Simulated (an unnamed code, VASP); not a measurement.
## One calculation of ZnSn3, two programs

The input INCAR:

```
SYSTEM = ZnSn3
  PREC = Accurate
  ENCUT = 520
  EDIFF = 1E-6
  ISMEAR = 1
  SIGMA = 0.1
  LREAL = .False.
  LASPH = .True.
  NELM = 60
  ALGO = Normal
  ISIF = 2
  LWAVE = .False.
  LCHARG = .True.
  GGA = CA
  LELF = .True.
  LVHAR = .True.
  NBANDS = 35
```

KPOINTS

```
Automatic mesh
0
Gamma
  5 5 5
  0 0 0
```

The input POSCAR:

```
ZnSn3
1.0
    5.2335720000      0.0000000000      0.0000000000
    2.6167860000      4.5324063045      0.0000000000
    2.6167860000      1.5108021015      4.2731936440
Zn Sn
1 3
Direct
    0.0000000000      0.0000000000      0.0000000000
    0.2500000000      0.2500000000      0.2500000000
    0.7500000000      0.7500000000      0.7500000000
    0.5000000000      0.5000000000      0.5000000000
```

Input for the unnamed code:

```yaml
crystal:
  lattice:
    - [5.233572, 0.0, 0.0]
    - [2.6167860000000003, 4.532406304534931, 0.0]
    - [2.6167860000000003, 1.5108021015116442, 4.27319364403908]
  atoms:
    - { symbol: Zn, position: [0.0, 0.0, 0.0] }
    - { symbol: Sn, position: [0.25000000000000006, 0.25, 0.25] }
    - { symbol: Sn, position: [0.75, 0.7500000000000001, 0.75] }
    - { symbol: Sn, position: [0.5000000000000001, 0.5, 0.5] }
kpoints:
  mp_grid:
    grid: [5, 5, 5]
hamiltonian:
  xc: lda
  pseudopotentials:
    kind: paw
scf:
  occupations:
    method: methfessel_paxton
    width: 0.1
output:
  forces: true
  stress: true
  eigenvalues: true
```

Alike in both runs: task single point; functional LDA; k mesh 5 × 5 × 5; occupations methfessel-paxton of order 1, width 0.1 eV; no spin polarisation.

|  | VASP | unnamed code |
| --- | --- | --- |
| version | VASP 6.6.1 | unnamed code |
| potentials or method | VASP PAW LDA potentials, release 64 (Zn, Sn_d), cutoff 520 eV | plane waves, PAW |
| valence electrons in the cell | 54 | 54 |

```tsv
	VASP	unnamed code	unnamed code less VASP
gap on the k mesh at the Fermi level (eV)	none	none	-
pressure (GPa)	-4.3	-4.5	-0.12
```

LDA's correlation is that of Perdew and Zunger in VASP and of Perdew and Wang (1992) in the unnamed code. A gap of «none» marks a metal or a gap that the smearing closes.
